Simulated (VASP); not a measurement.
Here is a VASP 6.6.1 calculation.

INCAR

```
ALGO = Normal
EDIFF = 1E-6
ENCUT = 520
GGA = PE
ISIF = 2
ISMEAR = 0
LASPH = T
LCHARG = F
LREAL = F
LWAVE = F
NBANDS = 16
NELM = 100
PREC = Accurate
SIGMA = 0.01
```

The input KPOINTS:

```
k-points
0
Gamma
  12 12 6
```

The input POSCAR:

```
Si
1.0
    3.8512434421      0.0000000000      0.0000000000
   -1.9256217211      3.3352746570      0.0000000000
    0.0000000000      0.0000000000      6.3658255858
Si
4
Direct
    0.3333333333      0.6666666667      0.0629474414
    0.6666666667      0.3333333333      0.5629474414
    0.3333333333      0.6666666667      0.4370525586
    0.6666666667      0.3333333333      0.9370525586
```

Potentials or basis: VASP PAW PBE potentials, release 64 (Si).

Launch:

```console
$ cat potpaw_PBE.64/Si/POTCAR > POTCAR
$ mpirun -np 1 vasp_std > vasp.out
```

**Question.** Predict the band gap on the k mesh.

**Answer.** 0.45 eV (least direct gap 0.99 eV).

**Question.** Predict the pressure.

**Answer.** -0.1 GPa.

A k mesh can miss the band edges.

The PBE single point behind this (4 atoms in its input) needed 34 s (wall time) on one MPI rank of Intel Xeon 6975P-C (Granite Rapids). The host was shared with other jobs, which can slow a run.
